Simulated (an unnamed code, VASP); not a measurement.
One calculation of TaH, two programs

File INCAR:

```
SYSTEM = TaH
ALGO = Normal
EDIFF = 1E-6
ENCUT = 520
GGA = PE
ISIF = 2
ISMEAR = 0
LASPH = .TRUE.
LCHARG = .TRUE.
LELF = .TRUE.
LREAL = .FALSE.
LVHAR = .TRUE.
LWAVE = .FALSE.
NBANDS = 20
NELM = 100
PREC = Accurate
SIGMA = 0.1
```

KPOINTS

```
k-points
0
G
  14 14 8
  0 0 0
```

Contents of POSCAR:

```
TaH
1.0
    1.8552089604     -2.4883483658      0.0000000000
    1.8552089604      2.4883483658      0.0000000000
    0.0000000000      0.0000000000      4.9579984820
Ta H
2 2
Direct
    0.7500000000      0.2500000000      0.2246836102
    0.2500000000      0.7500000000      0.7753163898
    0.2500000000      0.2500000000      0.0000000000
    0.7500000000      0.7500000000      0.0000000000
```

Input for the unnamed code:

```yaml
crystal:
  lattice:
    - [1.8552089604, -2.4883483658, 0.0]
    - [1.8552089604, 2.4883483658, 0.0]
    - [0.0, 0.0, 4.957998482]
  atoms:
    - { symbol: Ta, position: [0.75, 0.25, 0.2246836102] }
    - { symbol: Ta, position: [0.25, 0.75, 0.7753163898] }
    - { symbol: H, position: [0.25, 0.25, 0.0] }
    - { symbol: H, position: [0.75, 0.75, 0.0] }
basis:
  ecutwfc: 420
kpoints:
  mp_grid: { grid: [14, 14, 8] }
hamiltonian:
  xc: pbe
scf:
  occupations: { method: gaussian, width: 0.1 }
output:
  forces: true
  stress: true
  eigenvalues: true
```

Alike in both runs: task single point; functional PBE; k mesh 14 × 14 × 8; occupations gaussian, width 0.1 eV; no spin polarisation.

```csv
,VASP,unnamed code
version,VASP 6.6.1,unnamed code
potentials or method,"VASP PAW PBE potentials, release 64 (Ta_pv, H), cutoff 520 eV","scalar-relativistic, plane waves, PAW"
valence electrons in the cell,24,28
```

|  | VASP | unnamed code | unnamed code less VASP |
| --- | --- | --- | --- |
| gap on the k mesh at the Fermi level (eV) | none | none | - |
| pressure (GPa) | -5.8 | -5.9 | -0.14 |
| traceless stress, the component that is largest in VASP (GPa) | 3.37 | 3.32 | -0.048 |
| rms of the force components (eV/Å) | 1.541 | 1.535 | -0.0060 |

Atom by atom the forces differ by 0.006 eV/Å (rms over components). A gap of «none» marks a metal or a gap that the smearing closes. VASP's potentials hold 24 valence electrons a cell and the unnamed code's 28, so a difference there can come from the potentials and not from the codes.

Spin-orbit coupling is off throughout.

How long it took:

- unnamed code: 24 s of wall time on 1 thread (processor not recorded), started by `dft run input.yaml --threads 1 --pin off --max-ram 1331MiB --backend cpu --events-out ev --progress --plain --runs-dir out`.

Each run was timed once on a shared host, so it is rough. A run may also have computed things that aren't shown. The unnamed code was a development build.
